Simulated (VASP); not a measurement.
# DyC3 (P6/mmm) in VASP: single point with PBE

Aim: the single point of DyC3 with PBE.

All numbers are computed with VASP 6.6.1; they aren't measurements. Logs are shortened: lines on timing, memory, paths and dates and some standing lists are left out, and cuts for length are marked.

## 1. The cell of the first run

Symmetry: P6/mmm, No. 191, hexagonal system. Conventional cell: a = 4.600 Å, b = 4.600 Å, c = 5.838 Å, α = 90.00°, β = 90.00°, γ = 120.00°. Within 3.0 Å of Dy (site symmetry 6/mmm) lie 6 C at 2.30 Å. C (site symmetry mmm) has 4 C at 2.30 Å and 2 Dy at 2.30 Å within 3.0 Å.

The cell was generated, and may not be a known phase.

## 2. Single point, PBE

The input, INCAR:

```
PREC = Accurate
ENCUT = 600
EDIFF = 1E-6
ISMEAR = 0
SIGMA = 0.2
LREAL = False
LASPH = True
NELM = 200
ALGO = Normal
ISIF = 2
LWAVE = False
LCHARG = True
GGA = PE
LELF = True
LVHAR = True
NBANDS = 24
GGA_COMPAT = False
LMAXMIX = 6
```

The input, KPOINTS:

```
Automatic mesh
0
Gamma
  6 6 4
```

The input, POSCAR:

```
DyC3
1.0
    4.6000467618      0.0000000035      0.0000000000
   -2.3000233839      3.9837573525      0.0000000000
    0.0000000000      0.0000000000      5.8376301210
Dy C
1 3
Direct
    0.0000000000      0.0000000000      0.0000000000
    0.5000000000      0.0000000000      0.0000000000
    0.0000000000      0.5000000000      0.0000000000
    0.5000000000      0.5000000000      0.0000000000
```

Potentials or basis: VASP PAW PBE potentials, release 64 (Dy, C).

The run is started by

```console
cat potpaw_PBE.64/Dy/POTCAR potpaw_PBE.64/C/POTCAR > POTCAR
mpirun -np 1 vasp_std > vasp.out
```

OUTCAR:

```text
PREC = Accurate
   ENCUT = 600
   EDIFF = 1E-6
   ISMEAR = 0
   LREAL = False
   LASPH = True
   NELM = 200
   ISIF = 2
   GGA = PE

 ion  position               nearest neighbor table
   1  0.000  0.000  0.000-   3 2.30   3 2.30   4 2.30   4 2.30   2 2.30   2 2.30
   2  0.500  0.000  0.000-   1 2.30   1 2.30
   3  0.000  0.500  0.000-   1 2.30   1 2.30
   4  0.500  0.500  0.000-   1 2.30   1 2.30

  LATTYP: Found a hexagonal cell.
 ALAT       =     4.6000467618
 C/A-ratio  =     1.2690371258

  Lattice vectors:

 A1 = (   4.6000467618,   0.0000000035,   0.0000000000)
 A2 = (  -2.3000233839,   3.9837573525,   0.0000000000)
 A3 = (   0.0000000000,   0.0000000000,   5.8376301210)

Analysis of symmetry for initial positions (statically):
=====================================================================
 Subroutine PRICEL returns:
 Original cell was already a primitive cell.

 Routine SETGRP: Setting up the symmetry group for a
 hexagonal supercell.

 Subroutine GETGRP returns: Found 24 space group operations
 (whereof 24 operations were pure point group operations)
 out of a pool of 24 trial point group operations.

The static configuration has the point symmetry D_6h.

Analysis of symmetry for dynamics (positions and initial velocities):
=====================================================================
 Subroutine PRICEL returns:
 Original cell was already a primitive cell.

 Routine SETGRP: Setting up the symmetry group for a
 hexagonal supercell.

 Subroutine GETGRP returns: Found 24 space group operations
 (whereof 24 operations were pure point group operations)
 out of a pool of 24 trial point group operations.

The dynamic configuration has the point symmetry D_6h.

 Subroutine INISYM returns: Found 24 space group operations
 (whereof 24 operations are pure point group operations),
 and found     1 'primitive' translations

----------------------------------------------------------------------------------------

                                     Primitive cell

  volume of cell :     106.9773

  direct lattice vectors                    reciprocal lattice vectors
     4.600046762  0.000000003  0.000000000     0.217389094  0.125509652  0.000000000
    -2.300023384  3.983757353  0.000000000    -0.000000000  0.251019304  0.000000000
     0.000000000  0.000000000  5.837630121     0.000000000  0.000000000  0.171302391

[... 81 lines left out ...]
   ENCUT  =  600.0 eV  44.10 Ry    6.64 a.u.   9.19  9.19 11.66*2*pi/ulx,y,z
   NELM   =    200;   NELMIN=  2; NELMDL= -5     # of ELM steps
   EDIFF  = 0.1E-05   stopping-criterion for ELM
   LREAL  =      F    real-space projection
   EDIFFG = 0.1E-04   stopping-criterion for IOM
   NSW    =      0    number of steps for IOM
   IBRION =     -1    ionic relax: 0-MD 1-quasi-New 2-CG
   NFREE  =      0    steps in history (QN), initial steepest desc. (CG)
   ISIF   =      2    stress and relaxation
   ISYM   =      2    0-nonsym 1-usesym 2-fastsym
   POTIM  = 0.5000    time-step for ionic-motion
   TEBEG  =    0.0;   TEEND  =   0.0 temperature during run
   PSTRESS=    0.0 pullay stress
   NELECT =      32.0000    total number of electrons
   NUPDOWN=      -1.0000    fix difference up-down
   EMIN   =  10.00;   EMAX   =-10.00  energy-range for DOS
   EFERMI =   0.00;   METHOD = LEGACY
   ISMEAR =     0;   SIGMA  =   0.20  broadening in eV -4-tet -1-fermi 0-gaus
   EFERMI_NEDOS =   21; number of points for ismear=-14 and -15
   IALGO  =     38    algorithm
   IMIX   =      4    mixing-type and parameters
     AMIX     =   0.40;   BMIX     =  1.00
     AMIX_MAG =   1.60;   BMIX_MAG =  1.00
  volume/ion in A,a.u.               =      26.74       180.48
  Fermi-wavevector in a.u.,A,eV,Ry     =   1.094866  2.068997 16.309730  1.198731
  Thomas-Fermi vector in A             =   2.231179
   LORBIT       =      0    0 simple, 1 ext, 2 COOP (PROOUT), +10 PAW based schemes
   GGA     = PE    functional components
   LHFCALC =     F    Hartree Fock is set to
   AEXX    =    0.0000 exact exchange contribution
   IVDW    =     0    specifies the selected vdW correction
   LEPSILON=     F    determine dielectric tensor
   LRPA    =     F    only Hartree local field effects (RPA)
 non-spin polarized calculation
 Gauss-broadening in eV      SIGMA  =   0.20
  energy-cutoff  :      600.00
  volume of cell :      106.98
 maximum number of plane-waves:      3612
 NGX is ok and might be reduce to    40

 number of electron      32.0000001 magnetization

 Free energy of the ion-electron system (eV)
  ---------------------------------------------------
  ext. energy  EPLUGINS =         0.00000000
  ---------------------------------------------------
  free energy    TOTEN  =       -21.95364133 eV

  energy without entropy =      -21.59483007  energy(sigma->0) =      -21.77423570

 E-fermi :  -0.5434     XC(G=0):  -6.8544

 val. band max:       -0.5620624587   @ k =   0.3333   0.1667   0.5000
 cond. band min:      -0.5164162690   @ k =   0.1667   0.1667   0.0000
 fundamental gap:      0.0456461897
 Fermi energy:        -0.5434159131

 k-point     1 :       0.0000    0.0000    0.0000
  band No.  band energies     occupation
      1     -44.7683      2.00000
      2     -21.1910      2.00000
      3     -21.1910      2.00000
      4     -21.0190      2.00000
      5     -12.4288      2.00000
      6      -7.8103      2.00000
[... 556 lines left out ...]
     23       3.6545      0.00000
     24       3.6786      0.00000

------------------------ aborting loop because EDIFF is reached ----------------------------------------

  FORCE on cell =-STRESS in cart. coord.  units (eV):
  Direction    XX          YY          ZZ          XY          YZ          ZX
  --------------------------------------------------------------------------------------
  -------------------------------------------------------------------------------------
  Total       -5.3028361     -5.3028361      0.0321080     -0.0000000     -0.0000000      0.0000000
  in kB      -79.4194891    -79.4194891      0.4808749     -0.0000000     -0.0000000      0.0000000
  external PRESSURE =     -52.7860344 kB  Pullay stress =       0.0000000 kB

 VOLUME and BASIS-vectors are now :
 -----------------------------------------------------------------------------
  energy-cutoff  :      600.00
  volume of cell :      106.98
      direct lattice vectors                 reciprocal lattice vectors
     4.600046762  0.000000003  0.000000000     0.217389094  0.125509652  0.000000000
    -2.300023384  3.983757353  0.000000000    -0.000000000  0.251019304  0.000000000
     0.000000000  0.000000000  5.837630121     0.000000000  0.000000000  0.171302391

 POSITION                                       TOTAL-FORCE (eV/Angst)
 -----------------------------------------------------------------------------------
      0.00000      0.00000      0.00000        -0.000000      0.000000      0.000000
      2.30002      0.00000      0.00000         0.000000      0.000000      0.000000
     -1.15001      1.99188      0.00000        -0.000000      0.000000      0.000000
      1.15001      1.99188      0.00000         0.000000      0.000000      0.000000
 -----------------------------------------------------------------------------------
    total drift:                                0.000000      0.000000     -0.000000

  FREE ENERGIE OF THE ION-ELECTRON SYSTEM (eV)
  ---------------------------------------------------
  free  energy   TOTEN  =       -21.9536413305 eV

  energy  without entropy=      -21.5948300713  energy(sigma->0) =      -21.77423570
```

Run time: 8.8 min. Hardware: 1 thread of Intel Xeon 8481C, shared host; peak memory 0.3 GiB.

What came out:

- Free energy: -21.9536 eV
- Pressure: -5.3 GPa
- Band gap on the k mesh: zero (bands 16 and 17 overlap by 0.09 eV)

Stress tensor (GPa, compression positive):
```
-7.94  0.00  0.00
 0.00 -7.94  0.00
 0.00  0.00  0.05
```

Levels at points of the mesh, in eV from the Fermi level:
| k point | band 13 | band 14 | band 15 | band 16 | band 17 | band 18 | band 19 | band 20 |
| --- | --- | --- | --- | --- | --- | --- | --- | --- |
| (0.00, 0.00, 0.00) | -0.35 | -0.35 | -0.02 | 0.04 | 0.33 | 0.33 | 1.66 | 1.70 |
| (0.50, 0.00, 0.00) | -0.37 | -0.18 | -0.14 | -0.10 | -0.04 | 0.48 | 0.65 | 0.98 |
| (0.00, 0.00, 0.50) | -0.35 | -0.35 | -0.07 | 0.04 | 0.33 | 0.33 | 1.67 | 1.67 |
| (0.50, 0.00, 0.50) | -0.37 | -0.18 | -0.14 | -0.10 | -0.04 | 0.40 | 0.60 | 0.99 |

Caveat: the stress differs along the axes, from -8 to 0 GPa; spin-orbit coupling is left out, which moves the levels of the heavy elements; semilocal functionals describe open f shells poorly, which spoils levels, moments and volumes.

The gap in the log of VASP goes by the Fermi energy; the results here count the filled bands.